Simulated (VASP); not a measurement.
Wanted: the native input for a VASP 6.6.1 run.

- Task: relaxation of cell and atoms
- Functional: r2SCAN
- Potentials or basis: VASP PAW PBE potentials, release 64 (Ir)
- Cutoff: 600 eV
- k mesh: 14 × 14 × 8
- Occupations: methfessel-paxton, width 0.1 eV
- Spin: no spin polarisation
- Target pressure: 2 GPa
- Dipole correction: no
- Further INCAR settings: ALGO = Normal; EDIFF = 1e-06; IBRION = 2; EDIFFG = -0.01; NSW = 80; ISIF = 3

The system is Ir.

```
CELL_PARAMETERS angstrom
2.75138 0.00000 0.00000
-1.37569 2.38276 0.00000
0.00000 0.00000 4.46229
ATOMIC_POSITIONS crystal
Ir 0.66667 0.33333 0.75000
Ir 0.33333 0.66667 0.25000
```

This isn't the form of Ir at room conditions, which is fcc.

One way to write it, as run:

POSCAR

```
Ir
1.0
    2.7513778900      0.0000000000      0.0000000000
   -1.3756889500      2.3827631500      0.0000000000
    0.0000000000      0.0000000000      4.4622900000
Ir
2
Direct
    0.6666666667      0.3333333333      0.7500000000
    0.3333333333      0.6666666667      0.2500000000
```

INCAR.step1

```
  PREC = Accurate
  ENCUT = 600
  ISMEAR = 1
  SIGMA = 0.1
  LREAL = False
  LASPH = True
  NELM = 100
  GGA = PE
  ALGO = Normal
  EDIFF = 1E-4
  LWAVE = True
  LCHARG = False
```

INCAR.step2

```
  PREC = Accurate
  ENCUT = 600
  EDIFF = 1E-6
  ISMEAR = 1
  SIGMA = 0.1
  LREAL = False
  LASPH = True
  NELM = 100
  ALGO = Normal
  ISIF = 3
  LWAVE = False
  LCHARG = False
  METAGGA = R2SCAN
  LMIXTAU = True
  IBRION = 2
  NSW = 80
  EDIFFG = -0.01
  PSTRESS = 20.0
  ISTART = 1
```

KPOINTS

```
regular mesh
0
Gamma
  14 14 8
```

Potentials or basis: VASP PAW PBE potentials, release 64 (Ir).

Launch:

```console
$ cat potpaw_PBE.64/Ir/POTCAR > POTCAR
$ cp INCAR.step1 INCAR
$ mpirun -np 1 vasp_std > vasp.out
$ cp INCAR.step2 INCAR
$ mpirun -np 1 vasp_std > vasp.out
```

Results of the run:

| Quantity | Value |
| --- | --- |
| Relaxed volume | 14.29 Å³/atom |
| Relaxed cell | a = 2.730 Å, b = 2.730 Å, c = 4.427 Å, α = 90.00°, β = 90.00°, γ = 120.00° |
| Space group after relaxing (to 0.1 Å) | P6_3/mmc (No. 194) |
| Energy change on relaxing (the run minimises the enthalpy) | -5.2 meV/atom |
| Ionic steps | 4 |
| Pressure after relaxing | 2.0 GPa |
| Band gap on the k mesh | zero (bands 9 and 10 overlap by 3.40 eV) |

Caveat: the cell is relaxed towards a set pressure, so the run minimises the enthalpy, not the energy; the PAW data sets were made with another functional, which shifts forces and pressure a little; spin-orbit coupling is left out, which moves the levels of the heavy elements.

It took 10 min on 1 thread of AMD EPYC 7R13 Processor (Zen 3), with other jobs on the host, peak memory 0.18 GiB.
